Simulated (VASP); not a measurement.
# Mg4S (P6/mmm) in VASP: notebook

The runs below take Mg4S through relaxation of cell and atoms, single point, with PBE.

Program: VASP 6.6.1. These are calculated values, not measurements. Logs are shortened: lines on timing, memory, paths and dates and some standing lists are left out, and cuts for length are marked.

**1. The cell of the first run**

It takes space group P6/mmm (No. 191, hexagonal). Conventional cell: a = 4.316 Å, b = 4.316 Å, c = 5.509 Å, α = 90.00°, β = 90.00°, γ = 120.00°. Within 2.9 Å of Mg (site symmetry mmm) lie 4 Mg at 2.16 Å and 2 S at 2.16 Å. Within 3.6 Å of Mg (site symmetry 6/mmm) lie 2 S at 2.75 Å and 12 Mg at 3.50 Å. Within 2.9 Å of S (site symmetry 6/mmm) lie 8 Mg at 2.16 to 2.75 Å.

The cell was generated, and may not be a known phase.

**2. Relaxation of cell and atoms, PBE**

Contents of INCAR:

```
SYSTEM = Mg4S
  PREC = Accurate
  ENCUT = 600
  EDIFF = 1E-7
  ISMEAR = 0
  SIGMA = 0.2
  LREAL = .False.
  LASPH = .True.
  NELM = 120
  ALGO = Normal
  ISIF = 3
  LWAVE = .False.
  LCHARG = .False.
  GGA = PE
  IBRION = 2
  NSW = 36
  EDIFFG = -0.08
  GGA_COMPAT = .False.
  NELMIN = 4
```

Contents of KPOINTS:

```
regular mesh
0
Gamma
  4 4 3
  0 0 0
```

Contents of POSCAR:

```
Mg4S
1.0
    4.3161829500      0.0000000000      0.0000000000
   -2.1580914800      3.7379240800      0.0000000000
    0.0000000000      0.0000000000      5.5092014700
Mg S
4 1
Direct
    0.5000000000      0.0000000000      0.5000000000
    0.0000000000      0.5000000000      0.5000000000
    0.5000000000      0.5000000000      0.5000000000
    0.0000000000      0.0000000000      0.0000000000
    0.0000000000      0.0000000000      0.5000000000
```

Potentials or basis: VASP PAW PBE potentials, release 64 (Mg, S).

Run with:

```sh
> cat potpaw_PBE.64/Mg/POTCAR potpaw_PBE.64/S/POTCAR > POTCAR
> mpirun -np 1 vasp_std > vasp.out
```

OUTCAR:

```text
SYSTEM = Mg4S
   PREC = Accurate
   ENCUT = 600
   EDIFF = 1E-7
   ISMEAR = 0
   LREAL = .False.
   LASPH = .True.
   NELM = 120
   ISIF = 3
   GGA = PE
   IBRION = 2
   NSW = 36
   EDIFFG = -0.08
   NELMIN = 4

 ion  position               nearest neighbor table
   1  0.500  0.000  0.500-   2 2.16   2 2.16   5 2.16   5 2.16   3 2.16   3 2.16   4 3.50   4 3.50
                             4 3.50   4 3.50
   2  0.000  0.500  0.500-   1 2.16   1 2.16   3 2.16   3 2.16   5 2.16   5 2.16   4 3.50   4 3.50
                             4 3.50   4 3.50
   3  0.500  0.500  0.500-   5 2.16   5 2.16   2 2.16   2 2.16   1 2.16   1 2.16   4 3.50   4 3.50
                             4 3.50   4 3.50
   4  0.000  0.000  0.000-   5 2.75   5 2.75   3 3.50   3 3.50   3 3.50   3 3.50   1 3.50   1 3.50
                             1 3.50   1 3.50   2 3.50   2 3.50   2 3.50   2 3.50
   5  0.000  0.000  0.500-   3 2.16   3 2.16   1 2.16   1 2.16   2 2.16   2 2.16   4 2.75   4 2.75

  LATTYP: Found a hexagonal cell.
 ALAT       =     4.3161829500
 C/A-ratio  =     1.2764059202

  Lattice vectors:

 A1 = (   4.3161829500,   0.0000000000,   0.0000000000)
 A2 = (  -2.1580914800,   3.7379240800,   0.0000000000)
 A3 = (   0.0000000000,   0.0000000000,   5.5092014700)

Analysis of symmetry for initial positions (statically):
=====================================================================
 Subroutine PRICEL returns:
 Original cell was already a primitive cell.

 Routine SETGRP: Setting up the symmetry group for a
 hexagonal supercell.

 Subroutine GETGRP returns: Found 24 space group operations
 (whereof 24 operations were pure point group operations)
 out of a pool of 24 trial point group operations.

The static configuration has the point symmetry D_6h.

Analysis of symmetry for dynamics (positions and initial velocities):
=====================================================================
 Subroutine PRICEL returns:
 Original cell was already a primitive cell.

 Routine SETGRP: Setting up the symmetry group for a
 hexagonal supercell.

 Subroutine GETGRP returns: Found 24 space group operations
 (whereof 24 operations were pure point group operations)
 out of a pool of 24 trial point group operations.

The dynamic configuration has the point symmetry D_6h.

 Subroutine INISYM returns: Found 24 space group operations
 (whereof 24 operations are pure point group operations),
 and found     1 'primitive' translations

----------------------------------------------------------------------------------------

                                     Primitive cell

  volume of cell :      88.8831

  direct lattice vectors                    reciprocal lattice vectors
[... 88 lines left out ...]
   NUPDOWN=      -1.0000    fix difference up-down
   EMIN   =  10.00;   EMAX   =-10.00  energy-range for DOS
   EFERMI =   0.00;   METHOD = LEGACY
   ISMEAR =     0;   SIGMA  =   0.20  broadening in eV -4-tet -1-fermi 0-gaus
   EFERMI_NEDOS =   21; number of points for ismear=-14 and -15
   IALGO  =     38    algorithm
   IMIX   =      4    mixing-type and parameters
     AMIX     =   0.40;   BMIX     =  1.00
     AMIX_MAG =   1.60;   BMIX_MAG =  1.00
  volume/ion in A,a.u.               =      17.78       119.96
  Fermi-wavevector in a.u.,A,eV,Ry     =   0.884120  1.670744 10.635240  0.781668
  Thomas-Fermi vector in A             =   2.004977
   LORBIT       =      0    0 simple, 1 ext, 2 COOP (PROOUT), +10 PAW based schemes
   GGA     = PE    functional components
   LHFCALC =     F    Hartree Fock is set to
   AEXX    =    0.0000 exact exchange contribution
   IVDW    =     0    specifies the selected vdW correction
   LEPSILON=     F    determine dielectric tensor
   LRPA    =     F    only Hartree local field effects (RPA)
 conjugate gradient relaxation of ions
 non-spin polarized calculation
 Gauss-broadening in eV      SIGMA  =   0.20
  energy-cutoff  :      600.00
  volume of cell :       88.88
 maximum number of plane-waves:      2978
 NGX is ok and might be reduce to    36

--------------------------------------- Ionic step        1  -------------------------------------------

 number of electron      14.0000001 magnetization

 Free energy of the ion-electron system (eV)
  ---------------------------------------------------
  ext. energy  EPLUGINS =         0.00000000
  ---------------------------------------------------
  free energy    TOTEN  =         1.48242284 eV

  energy without entropy =        1.54286199  energy(sigma->0) =        1.51264241

------------------------ aborting loop because EDIFF is reached ----------------------------------------

  FORCE on cell =-STRESS in cart. coord.  units (eV):
  Direction    XX          YY          ZZ          XY          YZ          ZX
  --------------------------------------------------------------------------------------
  -------------------------------------------------------------------------------------
  Total       49.0352309     49.0352308     -0.5137338     -0.0000001      0.0000000     -0.0000000
  in kB      883.8932774    883.8932764     -9.2603996     -0.0000012      0.0000000     -0.0000000
  external PRESSURE =     586.1753847 kB  Pullay stress =       0.0000000 kB
[... 98 lines left out ...]
  FREE ENERGIE OF THE ION-ELECTRON SYSTEM (eV)
  ---------------------------------------------------
  free  energy   TOTEN  =        -9.7032167533 eV

  energy  without entropy=       -9.6932976499  energy(sigma->0) =       -9.69825720

[... ionic steps 4 to 9 ...]

--------------------------------------- Ionic step       10  -------------------------------------------

 number of electron      14.0000000 magnetization

------------------------ aborting loop because EDIFF is reached ----------------------------------------
[... 73 lines left out ...]
--------------------------------------- Ionic step       12  -------------------------------------------

 number of electron      14.0000003 magnetization

 Free energy of the ion-electron system (eV)
  ---------------------------------------------------
  ext. energy  EPLUGINS =         0.00000000
  ---------------------------------------------------
  free energy    TOTEN  =        -9.99603053 eV

  energy without entropy =       -9.96781065  energy(sigma->0) =       -9.98192059

 E-fermi :   1.9459     XC(G=0):  -7.6648

 val. band max:        1.8383115843   @ k =   0.2500  -0.0000   0.0000
 cond. band min:       2.1085175801   @ k =   0.2500   0.2500   0.3333
 fundamental gap:      0.2702059957
 Fermi energy:         1.9458526049

 k-point     1 :       0.0000    0.0000    0.0000
  band No.  band energies     occupation
      1     -11.9583      2.00000
      2      -2.8336      2.00000
      3      -2.7852      2.00000
      4      -2.7852      2.00000
      5      -2.3548      2.00000
      6       1.5041      1.99821
      7       1.7019      1.91547
      8       2.2256      0.04789
      9       2.2256      0.04789
     10       3.9991      0.00000
     11       5.3383      0.00000
[... 128 lines left out ...]
  FREE ENERGIE OF THE ION-ELECTRON SYSTEM (eV)
  ---------------------------------------------------
  free  energy   TOTEN  =        -9.9960305279 eV

  energy  without entropy=       -9.9678106512  energy(sigma->0) =       -9.98192059

 reached required accuracy - stopping structural energy minimisation
```

CONTCAR:

```text
Mg4S
   1.00000000000000
     5.8143532138697642   -0.0000000021046708   -0.0000000000000000
    -2.9071766154931074    5.0353775865181669    0.0000000000000000
    -0.0000000000000000    0.0000000000000000    4.9224522067548575
  Mg              S
     4     1
Direct
     0.5000000000000000    0.0000000000000000    0.5000000000000000
     0.0000000000000000    0.5000000000000000    0.5000000000000000
     0.5000000000000000    0.5000000000000000    0.5000000000000000
     0.0000000000000000    0.0000000000000000    0.0000000000000000
     0.0000000000000000    0.0000000000000000    0.5000000000000000

  0.00000000E+00  0.00000000E+00  0.00000000E+00
  0.00000000E+00  0.00000000E+00  0.00000000E+00
  0.00000000E+00  0.00000000E+00  0.00000000E+00
  0.00000000E+00  0.00000000E+00  0.00000000E+00
  0.00000000E+00  0.00000000E+00  0.00000000E+00
```

Wall time 2.5 min (1 thread of Intel Xeon (Emerald Rapids), shared host); peak memory 0.24 GiB.

Results:

| Quantity | Value |
| --- | --- |
| Free energy | -9.9960 eV |
| Relaxed volume | 28.82 Å³/atom |
| Relaxed cell | a = 5.814 Å, b = 5.814 Å, c = 4.922 Å, α = 90.00°, β = 90.00°, γ = 120.00° |
| Space group after relaxing (to 0.1 Å) | P6/mmm (No. 191) |
| Energy gained by relaxing | 2295.7 meV/atom |
| Ionic steps | 12 |
| Pressure after relaxing | 0.0 GPa |
| Band gap on the k mesh | 0.27 eV (least direct gap 0.52 eV) |

The path:
| step | energy change (eV) | largest force (eV/Å) | pressure (GPa) | volume (Å³) |
| --- | --- | --- | --- | --- |
| 1 | 0.0000 | 0.0000 | 58.62 | 88.88 |
| 2 | -10.6016 | 0.0000 | -4.66 | 191.93 |
| 3 | -11.1856 | 0.0000 | 0.55 | 149.10 |
| 4 | -11.2442 | 0.0000 | -1.86 | 161.18 |
| 5 | -11.2536 | 0.0000 | -1.33 | 158.00 |
| 6 | -11.2523 | 0.0000 | -1.04 | 156.43 |
| 7 | -11.3634 | 0.0000 | -0.67 | 151.56 |
| 8 | -11.4565 | 0.0000 | 0.11 | 145.03 |
| 9 | -11.3469 | 0.0000 | 2.54 | 131.85 |
| 10 | -11.4700 | 0.0000 | 0.56 | 142.01 |
| 11 | -11.4702 | 0.0000 | 0.62 | 141.56 |
| 12 | -11.4785 | 0.0000 | 0.01 | 144.12 |

Final structure:
```cif
data_structure
_symmetry_space_group_name_H-M 'P 1'
_symmetry_Int_Tables_number 1
_cell_length_a 5.8144
_cell_length_b 5.8144
_cell_length_c 4.9225
_cell_angle_alpha 90.000
_cell_angle_beta 90.000
_cell_angle_gamma 120.000
_cell_volume 144.12
loop_
_atom_site_label
_atom_site_type_symbol
_atom_site_fract_x
_atom_site_fract_y
_atom_site_fract_z
_atom_site_occupancy
Mg1 Mg 0.50000 0.00000 0.50000 1
Mg2 Mg 0.00000 0.50000 0.50000 1
Mg3 Mg 0.50000 0.50000 0.50000 1
Mg4 Mg 0.00000 0.00000 0.00000 1
S1 S 0.00000 0.00000 0.50000 1
```

Caveat: the k points lie up to 0.43 Å⁻¹ apart in the final cell; the volume moved by over 15 % at a fixed basis, so the end points are rough. A k mesh can miss the band edges.

**3. Relaxation of cell and atoms, PBE**

This run uses another cell than the first one, of 20.59 Å³/atom.

Contents of INCAR:

```
SYSTEM = Mg4S
PREC = Accurate
ENCUT = 600
EDIFF = 1E-7
ISMEAR = 0
SIGMA = 0.2
LREAL = .FALSE.
LASPH = .TRUE.
NELM = 120
ALGO = Normal
ISIF = 3
LWAVE = .FALSE.
LCHARG = .FALSE.
GGA = PE
IBRION = 2
NSW = 36
EDIFFG = -0.08
GGA_COMPAT = .FALSE.
NELMIN = 4
```

Contents of KPOINTS:

```
regular mesh
0
G
  4 4 3
  0 0 0
```

Contents of POSCAR:

```
Mg4S
1.0
    4.7808270200      0.0000000000      0.0000000000
   -2.3904135100      4.1403176500      0.0000000000
    0.0000000000      0.0000000000      5.2017367400
Mg S
4 1
Direct
    0.5000000000      0.0000000000      0.0000000000
    0.0000000000      0.5000000000      0.0000000000
    0.5000000000      0.5000000000      0.0000000000
    0.0000000000      0.0000000000      0.0000000000
    0.0000000000      0.0000000000      0.5000000000
```

Potentials or basis: VASP PAW PBE potentials, release 64 (Mg, S).

Run with:

```sh
> cat potpaw_PBE.64/Mg/POTCAR potpaw_PBE.64/S/POTCAR > POTCAR
> mpirun -np 1 vasp_std > vasp.out
```

Wall time 2.8 min (1 thread of Intel Xeon (Emerald Rapids), shared host); peak memory 0.24 GiB.

It converged, with:

- Free energy: -9.4800 eV
- Relaxed volume: 31.24 Å³/atom
- Relaxed cell: a = 6.143 Å, b = 6.143 Å, c = 4.780 Å, α = 90.00°, β = 90.00°, γ = 120.00°
- Space group after relaxing (to 0.1 Å): P6/mmm (No. 191)
- Energy gained by relaxing: 1410.7 meV/atom
- Ionic steps: 7
- Pressure after relaxing: 0.1 GPa
- Band gap on the k mesh: zero (bands 7 and 8 overlap by 0.22 eV)

Stress tensor (GPa, compression positive):
```
 0.17  0.00  0.00
 0.00  0.17  0.00
 0.00  0.00 -0.16
```

The path:
| step | energy change (eV) | largest force (eV/Å) | pressure (GPa) | volume (Å³) |
| --- | --- | --- | --- | --- |
| 1 | 0.0000 | 0.0000 | 32.38 | 102.96 |
| 2 | -6.9474 | 0.0000 | -1.92 | 172.27 |
| 3 | -6.9603 | 0.0000 | -0.32 | 158.95 |
| 4 | -6.9847 | 0.0000 | -1.15 | 164.92 |
| 5 | -6.9840 | 0.0000 | -0.98 | 163.57 |
| 6 | -7.0421 | 0.0000 | -0.36 | 158.87 |
| 7 | -7.0534 | 0.0000 | 0.06 | 156.20 |

Final structure:
```yaml
crystal:
  lattice:
    - [6.14306, 0.00000, 0.00000]
    - [-3.07153, 5.32005, 0.00000]
    - [0.00000, 0.00000, 4.77961]
  atoms:
    - { symbol: Mg, position: [0.50000, 0.00000, 0.00000] }
    - { symbol: Mg, position: [0.00000, 0.50000, 0.00000] }
    - { symbol: Mg, position: [0.50000, 0.50000, 0.00000] }
    - { symbol: Mg, position: [0.00000, 0.00000, 0.00000] }
    - { symbol: S, position: [0.00000, 0.00000, 0.50000] }
```

Levels at points of the mesh, in eV from the Fermi level:
```tsv
k point	band 3	band 4	band 5	band 6	band 7	band 8	band 9	band 10	band 11
(0.00, 0.00, 0.00)	-3.39	-2.73	-2.73	-0.51	0.22	0.22	1.17	1.39	1.39
(0.50, 0.00, 0.00)	-3.35	-3.20	-3.01	-1.17	-0.88	0.50	2.42	3.00	3.87
```

Caveat: the k points lie up to 0.44 Å⁻¹ apart in the final cell; the volume moved by over 15 % at a fixed basis, so the end points are rough; semilocal functionals underestimate gaps, and a narrow one can read as zero.

**4. Single point, PBE**

This run uses another cell than the first one, of 28.97 Å³/atom.

Contents of INCAR:

```
SYSTEM = Mg4S
ALGO     = Normal         ! electronic algorithm
EDIFF    = 1E-6           ! SCF threshold, eV
ENCUT    = 600            ! plane-wave cutoff, eV
GGA      = PE             ! functional
GGA_COMPAT= .FALSE.      
ISIF     = 2              ! what is computed and relaxed
ISMEAR   = 0              ! smearing method
LASPH    = .TRUE.         ! aspherical terms in the spheres
LCHARG   = .FALSE.        ! write CHGCAR
LREAL    = .FALSE.        ! projectors in reciprocal space
LWAVE    = .FALSE.        ! write WAVECAR
NBANDS   = 15             ! bands
NELM     = 120            ! most SCF steps
PREC     = Accurate       ! precision mode
SIGMA    = 0.2            ! smearing width, eV
```

Contents of KPOINTS:

```
k-points
0
G
  4 4 3
  0 0 0
```

Contents of POSCAR:

```
Mg4S
1.0
    5.8184258808      0.0000000039      0.0000000000
   -2.9092129438      5.0389046208      0.0000000000
    0.0000000000      0.0000000000      4.9411449456
Mg S
4 1
Direct
    0.5000000000      0.0000000000      0.5000000000
    0.0000000000      0.5000000000      0.5000000000
    0.5000000000      0.5000000000      0.5000000000
    0.0000000000      0.0000000000      0.0000000000
    0.0000000000      0.0000000000      0.5000000000
```

Run with:

```sh
> cat potpaw_PBE.64/Mg/POTCAR potpaw_PBE.64/S/POTCAR > POTCAR
> mpirun -np 1 vasp_std > vasp.out
```

Run time: 30 s. Hardware: 1 thread of Intel Xeon 8481C, shared host; peak memory 0.28 GiB.

It converged, with:

| Item | Value |
| --- | --- |
| Free energy | -9.9995 eV |
| Pressure | -0.1 GPa |
| Band gap on the k mesh | 0.30 eV (least direct gap 0.55 eV) |

Stress tensor (GPa, compression positive):
```
-0.07  0.00  0.00
 0.00 -0.07  0.00
 0.00  0.00 -0.19
```

Levels at points of the mesh, in eV from the valence-band top:
```
           k point  band 3  band 4  band 5  band 6  band 7  band 8  band 9  band 10  band 11  band 12
(0.00, 0.00, 0.00)   -4.58   -4.58   -4.17   -0.31   -0.14    0.41    0.41     2.16     3.51     3.51
(0.50, 0.00, 0.00)   -4.78   -4.57   -2.69   -1.13   -0.33    1.71    1.81     2.32     2.57     3.09
```

Caveat: the k points lie up to 0.42 Å⁻¹ apart. A k mesh can miss the band edges.

**5. The runs side by side**

```csv
task,cell,gap on the mesh (eV),pressure (GPa),relaxed volume (Å³/atom)
relaxation of cell and atoms,"relaxed from a = 4.316, b = 4.316, c = 5.509 Å, angles 90.0, 90.0, 120.0°, 5 atoms, atomic positions A",0.27,0.0,28.82
relaxation of cell and atoms,"relaxed from a = 4.781, b = 4.781, c = 5.202 Å, angles 90.0, 90.0, 120.0°, 5 atoms, atomic positions B",none,0.1,31.24
single point,"a = 5.818, b = 5.818, c = 4.941 Å, angles 90.0, 90.0, 120.0°, 5 atoms, atomic positions A",0.30,-0.1,-
```

Alike in all rows: level PBE; potentials or basis VASP PAW PBE potentials, release 64 (Mg, S); no spin polarisation; k mesh 4 × 4 × 3; cutoff (eV) 600; smearing gaussian 0.2 eV.

Caveats: all runs use coarse meshes; the volume moved by over 15 % at a fixed basis, so the end points are rough (at least some runs); semilocal functionals underestimate gaps, and a narrow one can read as zero (at least some runs).

Absolute energies hang on the potentials; compare differences alone.

The gap in the log of VASP goes by the Fermi energy; the results here count the filled bands.